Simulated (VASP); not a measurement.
Wanted: the native input for a VASP 6.6.1 run.

```
Task                   : single point
Functional             : PBE
Potentials or basis    : VASP PAW PBE potentials, release 64 (Ti_sv, Y_sv, O)
Cutoff                 : 520 eV
k mesh                 : 1 × 1 × 1
Occupations            : fermi-dirac, width 0.01 eV
Spin                   : collinear spin
Starting moments       : [0.0, 0.48, 0.0, 0.0, 0.0, 0.01, 0.0, 0.01, 0.0, 0.0, 0.0, 0.0, -0.01, 0.0, 0.0, 0.0, -0.03, 0.0, 0.0, 0.0, 0.01, -0.03, 0.0] μB
Fixed moment           : 1 μB
Dipole correction      : no
Further INCAR settings : ALGO = Normal; EDIFF = 1e-06; NBANDS = 114
```

The structure of YTi7O15 (a cell with a defect) lies in POSCAR:

```
YTi7O15
1.0
    4.6435389800      4.6435389800      0.0000000000
   -4.6435389800      4.6435389800      0.0000000000
    0.0000000000      0.0000000000      5.9273749100
Ti Y O
7 1 15
Direct
    0.0007224016      0.4836620323     -0.0326981173
    0.5008283574      0.0699976896     -0.0004627681
    0.0008455835     -0.0322037783      0.2151368893
    0.0008646423      0.4876687823      0.4636224369
    0.5008301879      0.0004118626      0.5085838243
    0.0008086505     -0.0023581152      0.7193958649
    0.5007385552      0.4567981467      0.6971615703
    0.5008496774      0.6172938382      0.2183298711
    0.1950197907      0.5078576943      0.2581206728
    0.6904132847     -0.0584338801      0.2481558906
    0.0006871914      0.1912928919      0.0440954055
    0.0009124506      0.7812791097     -0.0055134019
    0.5008128520      0.3427155467      0.0002959151
    0.3112679804     -0.0583167281      0.2480932997
    0.8066292791      0.5079553569      0.2582060395
    0.2078980071      0.4812147609      0.7654342890
    0.7060308989      0.0206196180      0.7826056341
    0.0007256319      0.1939280587      0.5063889235
    0.5006839632      0.7103684311      0.5825231325
    0.0009309710      0.7874506956      0.5274032852
    0.5009247279      0.2915798717      0.4655030333
    0.2956004043      0.0208517685      0.7825666624
    0.7935445392      0.4814228996      0.7655041344
```

These files were run (other wordings do the same):

INCAR

```
PREC = Accurate
ENCUT = 520
EDIFF = 1E-6
ISMEAR = -1
SIGMA = 0.01
LREAL = False
LASPH = True
NELM = 200
ALGO = Normal
ISIF = 2
LWAVE = False
LCHARG = True
ISPIN = 2
MAGMOM = 0 0.48 0 0 0 0.01 0 0.01 0 0 0 0 -0.01 0 0 0 -0.03 0 0 0 0.01 -0.03 0
LORBIT = 11
NUPDOWN = 1.0
LMAXMIX = 4
GGA = PE
LELF = True
LVHAR = True
NBANDS = 114
GGA_COMPAT = False
```

KPOINTS

```
regular mesh
0
Gamma
  1 1 1
```

Potentials or basis: VASP PAW PBE potentials, release 64 (Ti_sv, Y_sv, O).

Run with:

```console
$ cat potpaw_PBE.64/Ti_sv/POTCAR potpaw_PBE.64/Y_sv/POTCAR potpaw_PBE.64/O/POTCAR > POTCAR
$ mpirun -np 1 vasp_gam > vasp.out
```

Results of the run:

- Pressure: 7.8 GPa
- Largest force: 0.128 eV/Å
- Net moment: 1.00 μB per cell
- Site moments: Ti +0.00, +0.25, +0.05, +0.55, +0.04 (each value once); Y +0.01; O -0.00, -0.01, +0.00 (each value once) μB
- Valence electrons inside the program's atomic spheres: Ti 10.37, 10.41, 10.32, 10.45, 10.24, 10.38, 10.57; Y 9.95; O 5.10, 5.05, 5.06, 5.09, 5.11, 5.07 (each value once)

Caveat: the k points lie up to 1.06 Å⁻¹ apart, too coarse for converged energies, forces and pressures; the total moment is fixed, so each spin has its own Fermi level and the state may be an excited one.

Run time: 6.6 min on 1 thread of Intel Xeon 8481C (shared host), peak memory 0.44 GiB.
